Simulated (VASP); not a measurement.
# TeMoO in VASP: further runs

The runs below take TeMoO through single point, with PBEsol, r2SCAN.

Program: VASP 6.6.1. These are calculated values, not measurements. Logs are shortened: lines on timing, memory, paths and dates and some standing lists are left out, and cuts for length are marked.

## (1) The cell of the first run

The cell holds a slab with vacuum, 3 atoms: a = 3.229 Å, b = 3.229 Å, c = 29.973 Å, α = 90.00°, β = 90.00°, γ = 120.00°.

## (2) Single point, PBEsol

Input file INCAR:

```
SYSTEM = TeMoO
ALGO = Normal ; DIPOL = 0.5 0.5 0.300
EDIFF = 1E-6 ; ENCUT = 520
GGA = PS ; GGA_COMPAT = .FALSE.
IDIPOL = 3 ; ISIF = 2
ISMEAR = -1 ; LASPH = .TRUE.
LCHARG = .FALSE. ; LDIPOL = .TRUE.
LREAL = .FALSE. ; LWAVE = .FALSE.
NBANDS = 20 ; NELM = 120
NELMDL = -8 ; PREC = Accurate
SIGMA = 0.02
```

Input file KPOINTS:

```
k-points
0
G
  6 6 1
  0 0 0
```

Input file POSCAR:

```
TeMoO
1.0
    3.2287902937      0.0000000000      0.0000000000
   -1.6143951469      2.7962144178      0.0000000000
    0.0000000000      0.0000000000     29.9731591336
Mo O Te
1 1 1
Direct
    0.0000000000      0.0000000000      0.3125316802
    0.3333333333      0.6666666667      0.3426671695
    0.6666666667      0.3333333333      0.2456070974
```

Potentials or basis: VASP PAW PBE potentials, release 64 (Mo_sv, O, Te).

Command:

```sh
cat potpaw_PBE.64/Mo_sv/POTCAR potpaw_PBE.64/O/POTCAR potpaw_PBE.64/Te/POTCAR > POTCAR
mpirun -np 1 vasp_std > vasp.out
```

OUTCAR:

```text
SYSTEM = TeMoO
   EDIFF = 1E-6
   ENCUT = 520
   GGA = PS
   ISIF = 2
   ISMEAR = -1
   LASPH = .TRUE.
   LREAL = .FALSE.
   NELM = 120
   NELMDL = -8
   PREC = Accurate

 ion  position               nearest neighbor table
   1  0.000  0.000  0.313-   2 2.07   2 2.07   2 2.07   3 2.74   3 2.74   3 2.74
   2  0.333  0.667  0.343-   1 2.07   1 2.07   1 2.07
   3  0.667  0.333  0.246-   1 2.74   1 2.74   1 2.74

  LATTYP: Found a hexagonal cell.
 ALAT       =     3.2287902937
 C/A-ratio  =     9.2830925539

  Lattice vectors:

 A1 = (   3.2287902937,   0.0000000000,   0.0000000000)
 A2 = (  -1.6143951469,   2.7962144178,   0.0000000000)
 A3 = (   0.0000000000,   0.0000000000,  29.9731591336)

Analysis of symmetry for initial positions (statically):
=====================================================================
 Subroutine PRICEL returns:
 Original cell was already a primitive cell.

 Routine SETGRP: Setting up the symmetry group for a
 hexagonal supercell.

 Subroutine GETGRP returns: Found  6 space group operations
 (whereof  6 operations were pure point group operations)
 out of a pool of 24 trial point group operations.

The static configuration has the point symmetry C_3v.

Analysis of symmetry for dynamics (positions and initial velocities):
=====================================================================
 Subroutine PRICEL returns:
 Original cell was already a primitive cell.

 Routine SETGRP: Setting up the symmetry group for a
 hexagonal supercell.

 Subroutine GETGRP returns: Found  6 space group operations
 (whereof  6 operations were pure point group operations)
 out of a pool of 24 trial point group operations.

The dynamic configuration has the point symmetry C_3v.

 Subroutine INISYM returns: Found  6 space group operations
 (whereof  6 operations are pure point group operations),
 and found     1 'primitive' translations

----------------------------------------------------------------------------------------

                                     Primitive cell

  volume of cell :     270.6094

  direct lattice vectors                    reciprocal lattice vectors
     3.228790294  0.000000000  0.000000000     0.309713518  0.178813183  0.000000000
    -1.614395147  2.796214418  0.000000000     0.000000000  0.357626366  0.000000000
     0.000000000  0.000000000 29.973159134     0.000000000  0.000000000  0.033363183

  length of vectors
     3.228790294  3.228790294 29.973159134     0.357626366  0.357626366  0.033363183

  position of ions in fractional coordinates (direct lattice)
     0.000000000  0.000000000  0.312531680
     0.333333333  0.666666667  0.342667169
     0.666666667  0.333333333  0.245607097

  ion indices of the primitive-cell ions
   primitive index   ion index
                 1           1
                 2           2
                 3           3

----------------------------------------------------------------------------------------

 KPOINTS: k-points

Automatic generation of k-mesh.
 Grid dimensions read from file:
 generate k-points for:    6    6    1

 Generating k-lattice:

  Cartesian coordinates                     Fractional coordinates (reciprocal lattice)
     0.051618920  0.029802197  0.000000000     0.166666667  0.000000000  0.000000000
     0.000000000  0.059604394  0.000000000     0.000000000  0.166666667  0.000000000
     0.000000000  0.000000000  0.033363183     0.000000000  0.000000000  1.000000000

  Length of vectors
     0.059604394  0.059604394  0.033363183

  Shift w.r.t. Gamma in fractional coordinates (k-lattice)
     0.000000000  0.000000000  0.000000000

 Subroutine IBZKPT returns following result:
 ===========================================

 Found      7 irreducible k-points:

 Following reciprocal coordinates:
            Coordinates               Weight
  0.000000  0.000000  0.000000      1.000000
  0.166667  0.000000  0.000000      6.000000
  0.333333 -0.000000  0.000000      6.000000
  0.500000  0.000000  0.000000      3.000000
  0.166667  0.166667  0.000000      6.000000
  0.333333  0.166667  0.000000     12.000000
  0.333333  0.333333  0.000000      2.000000
   k-points           NKPTS =      7   k-points in BZ     NKDIM =      7   number of bands    NBANDS=     20
   number of dos      NEDOS =    301   number of ions     NIONS =      3
   total plane-waves  NPLWV = 129024
   dimension x,y,z NGX =    24 NGY =   24 NGZ =  224
   dimension x,y,z NGXF=    48 NGYF=   48 NGZF=  448
   ions per type =               1   1   1
   NGX,Y,Z   is equivalent  to a cutoff of  12.36, 12.36, 12.42 a.u.
   NGXF,Y,Z  is equivalent  to a cutoff of  24.71, 24.71, 24.85 a.u.
 SYSTEM =  TeMoO
   PREC   = accura    normal or accurate (medium, high low for compatibility)
   ISTART =      0    job   : 0-new  1-cont  2-samecut
   ICHARG =      2    charge: 1-file 2-atom 10-const
   ISPIN  =      1    spin polarized calculation?
   LNONCOLLINEAR =      F non collinear calculations
   LSORBIT =      F    spin-orbit coupling
   LASPH  =      T    aspherical Exc in radial PAW
   ENCUT  =  520.0 eV  38.22 Ry    6.18 a.u.   6.00  6.00 55.73*2*pi/ulx,y,z
   NELM   =    120;   NELMIN=  2; NELMDL= -8     # of ELM steps
   EDIFF  = 0.1E-05   stopping-criterion for ELM
   LREAL  =      F    real-space projection
   EDIFFG = 0.1E-04   stopping-criterion for IOM
   NSW    =      0    number of steps for IOM
   IBRION =     -1    ionic relax: 0-MD 1-quasi-New 2-CG
   NFREE  =      0    steps in history (QN), initial steepest desc. (CG)
   ISIF   =      2    stress and relaxation
   ISYM   =      2    0-nonsym 1-usesym 2-fastsym
   POTIM  = 0.5000    time-step for ionic-motion
   TEBEG  =    0.0;   TEEND  =   0.0 temperature during run
   PSTRESS=    0.0 pullay stress
   NELECT =      26.0000    total number of electrons
   NUPDOWN=      -1.0000    fix difference up-down
   EMIN   =  10.00;   EMAX   =-10.00  energy-range for DOS
   EFERMI =   0.00;   METHOD = LEGACY
   ISMEAR =    -1;   SIGMA  =   0.02  broadening in eV -4-tet -1-fermi 0-gaus
   EFERMI_NEDOS =   21; number of points for ismear=-14 and -15
   IALGO  =     38    algorithm
   IMIX   =      4    mixing-type and parameters
     AMIX     =   0.40;   BMIX     =  1.00
     AMIX_MAG =   1.60;   BMIX_MAG =  1.00
  volume/ion in A,a.u.               =      90.20       608.72
  Fermi-wavevector in a.u.,A,eV,Ry     =   0.749811  1.416937  7.649416  0.562216
  Thomas-Fermi vector in A             =   1.846417
   LORBIT       =      0    0 simple, 1 ext, 2 COOP (PROOUT), +10 PAW based schemes
   GGA     = PS    functional components
   LHFCALC =     F    Hartree Fock is set to
   AEXX    =    0.0000 exact exchange contribution
   IVDW    =     0    specifies the selected vdW correction
   LEPSILON=     F    determine dielectric tensor
   LRPA    =     F    only Hartree local field effects (RPA)
 non-spin polarized calculation
  energy-cutoff  :      520.00
  volume of cell :      270.61
 maximum number of plane-waves:      7386
   NGX = 13   NGY = 13   NGZ =111

 number of electron      26.0000005 magnetization

 dipolmoment           0.000000      0.000000      0.073126 electrons x Angstroem

 Free energy of the ion-electron system (eV)
  ---------------------------------------------------
  ext. energy  EPLUGINS =         0.00000000
  ---------------------------------------------------
  free energy    TOTEN  =       -22.56768503 eV

  energy without entropy =      -22.56614248  energy(sigma->0) =      -22.56691376

 E-fermi :  -1.9181     XC(G=0):  -2.4970

 val. band max:       -1.9181462283   @ k =   0.3333   0.3333   0.0000
 cond. band min:      -1.7252265278   @ k =   0.0000   0.0000   0.0000
 fundamental gap:      0.1929197005
 Fermi energy:        -1.9181458056

 k-point     1 :       0.0000    0.0000    0.0000
  band No.  band energies     occupation
      1     -63.7218      2.00000
      2     -37.8609      2.00000
      3     -37.7132      2.00000
      4     -37.7132      2.00000
      5     -21.2877      2.00000
      6     -16.1307      2.00000
      7      -8.3784      2.00000
      8      -8.0403      2.00000
      9      -8.0403      2.00000
     10      -6.3350      2.00000
     11      -2.5809      2.00000
     12      -2.5809      2.00000
     13      -1.7252      0.00013
     14      -0.9063      0.00000
     15      -0.9063      0.00000
     16       0.8416      0.00000
     17       1.9007      0.00000
     18       2.2444      0.00000
     19       2.4374      0.00000
     20       2.4374      0.00000

 k-point     2 :       0.1667    0.0000    0.0000
  band No.  band energies     occupation
      1     -63.7135      2.00000
      2     -37.8495      2.00000
      3     -37.8028      2.00000
      4     -37.7334      2.00000
      5     -21.1865      2.00000
      6     -15.6969      2.00000
      7      -8.4845      2.00000
      8      -7.8352      2.00000
      9      -7.8107      2.00000
     10      -5.8447      2.00000
     11      -3.9477      2.00000
     12      -3.0225      2.00000
     13      -2.2318      2.00000
     14      -0.8115      0.00000
     15      -0.5861      0.00000
     16       0.7272      0.00000
     17       1.3809      0.00000
     18       1.8544      0.00000
     19       2.5124      0.00000
     20       2.8793      0.00000

 k-point     3 :       0.3333   -0.0000    0.0000
  band No.  band energies     occupation
      1     -63.6967      2.00000
      2     -37.9995      2.00000
      3     -37.8044      2.00000
      4     -37.7735      2.00000
      5     -21.0240      2.00000
      6     -14.4536      2.00000
      7      -8.4766      2.00000
      8      -7.5069      2.00000
      9      -7.3987      2.00000
     10      -6.7520      2.00000
     11      -5.2973      2.00000
     12      -3.3054      2.00000
     13      -2.7646      2.00000
     14      -1.4749      0.00000
     15      -0.7068      0.00000
     16       0.7338      0.00000
     17       1.4605      0.00000
     18       3.0126      0.00000
     19       3.6902      0.00000
     20       4.2103      0.00000

 k-point     4 :       0.5000    0.0000    0.0000
  band No.  band energies     occupation
      1     -63.6882      2.00000
      2     -38.0899      2.00000
      3     -37.7934      2.00000
      4     -37.7873      2.00000
      5     -20.9624      2.00000
      6     -13.3334      2.00000
      7      -9.3173      2.00000
      8      -7.9595      2.00000
      9      -7.4016      2.00000
     10      -6.6475      2.00000
     11      -5.4840      2.00000
     12      -3.2576      2.00000
     13      -2.5974      2.00000
     14      -1.5476      0.00000
     15      -0.8306      0.00000
     16       0.9027      0.00000
     17       1.2915      0.00000
     18       2.3866      0.00000
     19       3.6951      0.00000
     20       5.5741      0.00000

 k-point     5 :       0.1667    0.1667    0.0000
  band No.  band energies     occupation
      1     -63.7009      2.00000
      2     -37.9366      2.00000
      3     -37.8134      2.00000
      4     -37.7806      2.00000
      5     -21.0573      2.00000
      6     -14.8490      2.00000
      7      -8.3214      2.00000
      8      -7.8891      2.00000
      9      -7.2349      2.00000
     10      -5.8186      2.00000
     11      -5.1779      2.00000
     12      -4.1850      2.00000
     13      -2.4271      2.00000
     14      -1.5282      0.00000
     15      -0.4711      0.00000
     16       0.5680      0.00000
     17       0.8981      0.00000
     18       2.5243      0.00000
     19       3.5567      0.00000
     20       3.9016      0.00000

 k-point     6 :       0.3333    0.1667    0.0000
  band No.  band energies     occupation
      1     -63.6883      2.00000
      2     -38.0438      2.00000
      3     -37.8420      2.00000
      4     -37.7871      2.00000
      5     -20.9530      2.00000
      6     -13.4767      2.00000
      7      -8.5120      2.00000
      8      -7.9191      2.00000
      9      -7.3686      2.00000
     10      -6.7588      2.00000
     11      -5.2026      2.00000
     12      -4.9896      2.00000
     13      -2.6207      2.00000
     14      -1.4918      0.00000
     15      -0.9773      0.00000
     16       0.3611      0.00000
     17       1.2490      0.00000
     18       3.2980      0.00000
     19       4.8051      0.00000
     20       5.6752      0.00000

 k-point     7 :       0.3333    0.3333    0.0000
  band No.  band energies     occupation
      1     -63.6840      2.00000
      2     -38.0072      2.00000
      3     -37.9355      2.00000
      4     -37.7789      2.00000
      5     -20.9154      2.00000
      6     -12.8516      2.00000
      7      -8.0172      2.00000
      8      -8.0079      2.00000
      9      -7.6661      2.00000
     10      -6.6685      2.00000
     11      -6.2281      2.00000
     12      -5.4828      2.00000
     13      -2.1173      1.99991
     14      -1.9181      1.00001
     15      -1.6882      0.00002
     16       0.4145      0.00000
     17       2.1595      0.00000
     18       3.2393      0.00000
     19       4.4460      0.00000
     20       7.1102      0.00000

------------------------ aborting loop because EDIFF is reached ----------------------------------------

 vacuum level on the upper side and lower side of the slab       (xc-potential included)         0.713        -0.727

  FORCE on cell =-STRESS in cart. coord.  units (eV):
  Direction    XX          YY          ZZ          XY          YZ          ZX
  --------------------------------------------------------------------------------------
  -------------------------------------------------------------------------------------
  Total       -1.2987402     -1.2987402     -0.0718448      0.0000000     -0.0000000      0.0000000
  in kB       -7.6893573     -7.6893573     -0.4253664      0.0000000     -0.0000000      0.0000000
  external PRESSURE =      -5.2680270 kB  Pullay stress =       0.0000000 kB

 VOLUME and BASIS-vectors are now :
 -----------------------------------------------------------------------------
  energy-cutoff  :      520.00
  volume of cell :      270.61
      direct lattice vectors                 reciprocal lattice vectors
     3.228790294  0.000000000  0.000000000     0.309713518  0.178813183  0.000000000
    -1.614395147  2.796214418  0.000000000     0.000000000  0.357626366  0.000000000
     0.000000000  0.000000000 29.973159134     0.000000000  0.000000000  0.033363183

 POSITION                                       TOTAL-FORCE (eV/Angst)
 -----------------------------------------------------------------------------------
      0.00000      0.00000      9.36756        -0.000000      0.000000      0.281225
     -0.00000      1.86414     10.27082         0.000000     -0.000000     -0.208068
      1.61440      0.93207      7.36162         0.000000     -0.000000     -0.073157
 -----------------------------------------------------------------------------------
    total drift:                               -0.000000     -0.000000     -0.000138

  FREE ENERGIE OF THE ION-ELECTRON SYSTEM (eV)
  ---------------------------------------------------
  free  energy   TOTEN  =       -22.5676850287 eV

  energy  without entropy=      -22.5661424833  energy(sigma->0) =      -22.56691376

 vacuum level on the upper side and lower side of the slab         3.307         1.841
```

Wall time 63 s (1 thread of Intel Xeon 8481C, shared host); peak memory 0.37 GiB.

What came out:

- Free energy: -22.5677 eV
- Largest force: 0.281 eV/Å
- Band gap on the k mesh: zero (bands 13 and 14 overlap by 0.19 eV)

Forces in eV/Å, atoms in the order of the input:
```
Mo   0.000  0.000  0.281
O    0.000  0.000 -0.208
Te   0.000  0.000 -0.073
```

Levels at points of the mesh, in eV from the Fermi level:
```
           k point  band 10  band 11  band 12  band 13  band 14  band 15  band 16  band 17
(0.00, 0.00, 0.00)    -4.42    -0.66    -0.66     0.19     1.01     1.01     2.76     3.82
(0.50, 0.00, 0.00)    -4.73    -3.57    -1.34    -0.68     0.37     1.09     2.82     3.21
```

Caveat: the k points lie up to 0.37 Å⁻¹ apart; the PAW data sets were made with another functional, which shifts forces and pressure a little; spin-orbit coupling is left out, which moves the levels of the heavy elements.

## (3) Single point, r2SCAN

POSCAR is that of step 2.

Input file INCAR.step1:

```
SYSTEM = TeMoO
PREC     = Accurate       ! precision mode
ENCUT    = 580            ! plane-wave cutoff, eV
ISMEAR   = -1             ! smearing method
SIGMA    = 0.02           ! smearing width, eV
LREAL    = .False.        ! projectors in reciprocal space
LASPH    = .True.         ! aspherical terms in the spheres
NELM     = 120            ! most SCF steps
LDIPOL   = .True.       
IDIPOL   = 3            
DIPOL    = 0.5 0.5 0.300
NBANDS   = 20             ! bands
GGA      = PE             ! functional
ALGO     = Normal         ! electronic algorithm
EDIFF    = 1E-5           ! SCF threshold, eV
LWAVE    = .True.         ! write WAVECAR
LCHARG   = .False.        ! write CHGCAR
GGA_COMPAT= .False.      
NELMDL   = -8
```

Input file INCAR.step2:

```
SYSTEM = TeMoO
PREC     = Accurate       ! precision mode
ENCUT    = 580            ! plane-wave cutoff, eV
EDIFF    = 1E-6           ! SCF threshold, eV
ISMEAR   = -1             ! smearing method
SIGMA    = 0.02           ! smearing width, eV
LREAL    = .False.        ! projectors in reciprocal space
LASPH    = .True.         ! aspherical terms in the spheres
NELM     = 120            ! most SCF steps
ALGO     = Normal         ! electronic algorithm
ISIF     = 2              ! what is computed and relaxed
LWAVE    = .False.        ! write WAVECAR
LCHARG   = .False.        ! write CHGCAR
LDIPOL   = .True.       
IDIPOL   = 3            
DIPOL    = 0.5 0.5 0.300
METAGGA  = R2SCAN         ! meta-GGA
LMIXTAU  = .True.       
NBANDS   = 20             ! bands
ISTART   = 1            
GGA_COMPAT= .False.
```

Input file KPOINTS:

```
Automatic mesh
0
Gamma
  6 6 1
  0 0 0
```

Potentials or basis: VASP PAW PBE potentials, release 64 (Mo_sv, O, Te).

Command:

```sh
cat potpaw_PBE.64/Mo_sv/POTCAR potpaw_PBE.64/O/POTCAR potpaw_PBE.64/Te/POTCAR > POTCAR
cp INCAR.step1 INCAR
mpirun -np 1 vasp_std > vasp.out
cp INCAR.step2 INCAR
mpirun -np 1 vasp_std > vasp.out
```

Run time: 4.8 min. Hardware: 1 thread of Intel Xeon 8481C, shared host; peak memory 0.5 GiB.

It converged, with:

| Item | Value |
| --- | --- |
| Free energy | -59.4833 eV |
| Largest force | 0.195 eV/Å |
| Band gap on the k mesh | zero (bands 13 and 14 overlap by 0.20 eV) |

Forces on the atoms (eV/Å):
```
Mo   0.000  0.000  0.195
O    0.000  0.000 -0.053
Te   0.000  0.000 -0.142
```

Levels at points of the mesh, in eV from the Fermi level:
| k point | band 10 | band 11 | band 12 | band 13 | band 14 | band 15 | band 16 | band 17 |
| --- | --- | --- | --- | --- | --- | --- | --- | --- |
| (0.00, 0.00, 0.00) | -4.71 | -0.74 | -0.74 | 0.20 | 1.04 | 1.04 | 3.07 | 3.92 |
| (0.50, 0.00, 0.00) | -4.97 | -3.83 | -1.51 | -0.71 | 0.40 | 1.11 | 3.00 | 3.35 |

Caveat: the k points lie up to 0.37 Å⁻¹ apart; the PAW data sets were made with another functional, which shifts forces and pressure a little; spin-orbit coupling is left out, which moves the levels of the heavy elements.

## (4) Single point, PBEsol

Input file INCAR:

```
ALGO = Normal ; DIPOL = 0.5 0.5 0.300
EDIFF = 1E-6 ; ENCUT = 520
GGA = PS ; GGA_COMPAT = F
IDIPOL = 3 ; ISIF = 2
ISMEAR = -1 ; LASPH = T
LCHARG = F ; LDIPOL = T
LREAL = F ; LWAVE = F
NBANDS = 20 ; NELM = 120
NELMDL = -8 ; PREC = Accurate
SIGMA = 0.02
```

Input file KPOINTS:

```
k-points
0
Gamma
  6 6 1
```

POSCAR is that of step 3.

Command:

```sh
cat potpaw_PBE.64/Mo_sv/POTCAR potpaw_PBE.64/O/POTCAR potpaw_PBE.64/Te/POTCAR > POTCAR
mpirun -np 1 vasp_std > vasp.out
```

Run time: 65 s. Hardware: 1 thread of Intel Xeon 8481C, shared host; peak memory 0.37 GiB.

It converged, with:

* Free energy: -22.5677 eV
* Largest force: 0.281 eV/Å
* Band gap on the k mesh: zero (bands 13 and 14 overlap by 0.19 eV)

Forces on the atoms (eV/Å):
```
Mo   0.000  0.000  0.281
O    0.000  0.000 -0.208
Te   0.000  0.000 -0.073
```

Levels at points of the mesh, in eV from the Fermi level:
| k point | band 11 | band 12 | band 13 | band 14 | band 15 | band 16 |
| --- | --- | --- | --- | --- | --- | --- |
| (0.00, 0.00, 0.00) | -0.66 | -0.66 | 0.19 | 1.01 | 1.01 | 2.76 |
| (0.50, 0.00, 0.00) | -3.57 | -1.34 | -0.68 | 0.37 | 1.09 | 2.82 |

Caveat: the k points lie up to 0.37 Å⁻¹ apart; the PAW data sets were made with another functional, which shifts forces and pressure a little; spin-orbit coupling is left out, which moves the levels of the heavy elements.

(Continued in part 2 of 2.)

The gap in the log of VASP goes by the Fermi energy; the results here count the filled bands.